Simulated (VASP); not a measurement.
Set up this calculation in VASP 6.6.1, as the native input.

* Task: single point
* Functional: PBE
* Potentials or basis: VASP PAW PBE potentials, release 64 (Se, Li_sv)
* Cutoff: 750 eV
* k mesh: 6 × 6 × 6
* Occupations: methfessel-paxton, width 0.2 eV
* Spin: no spin polarisation
* Dipole correction: no
* Further INCAR settings: ALGO = Normal; EDIFF = 1e-06; NBANDS = 13

The structure of Li2Se lies in POSCAR:

```
Li2Se
1.0
    0.0000000000      2.9935210614      2.9935210614
    2.9935210614      0.0000000000      2.9935210614
    2.9935210614      2.9935210614      0.0000000000
Se Li
1 2
Direct
    0.0000000000      0.0000000000      0.0000000000
    0.2500000000      0.2500000000      0.2500000000
    0.7500000000      0.7500000000      0.7500000000
```

The input as run:

INCAR

```
PREC     = Accurate       # precision mode
ENCUT    = 750            # plane-wave cutoff, eV
EDIFF    = 1E-6           # SCF threshold, eV
ISMEAR   = 1              # smearing method
SIGMA    = 0.2            # smearing width, eV
LREAL    = False          # projectors in reciprocal space
LASPH    = True           # aspherical terms in the spheres
NELM     = 120            # most SCF steps
ALGO     = Normal         # electronic algorithm
ISIF     = 2              # what is computed and relaxed
LWAVE    = False          # write WAVECAR
LCHARG   = False          # write CHGCAR
GGA      = PE             # functional
NBANDS   = 13             # bands
GGA_COMPAT= False
```

KPOINTS

```
regular mesh
0
Gamma
  6 6 6
```

Potentials or basis: VASP PAW PBE potentials, release 64 (Se, Li_sv).

Command:

```sh
$ cat potpaw_PBE.64/Se/POTCAR potpaw_PBE.64/Li_sv/POTCAR > POTCAR
$ mpirun -np 1 vasp_std > vasp.out
```

Results of the run:

```
Pressure               : 0.3 GPa
Band gap on the k mesh : 2.97 eV (least direct gap 3.42 eV)
```

Caveat: the structure was generated, so it needn't be the stable form of Li2Se.

It took 45 s on 1 thread of Intel Xeon 8259CL, with other jobs on the host, peak memory 0.24 GiB.
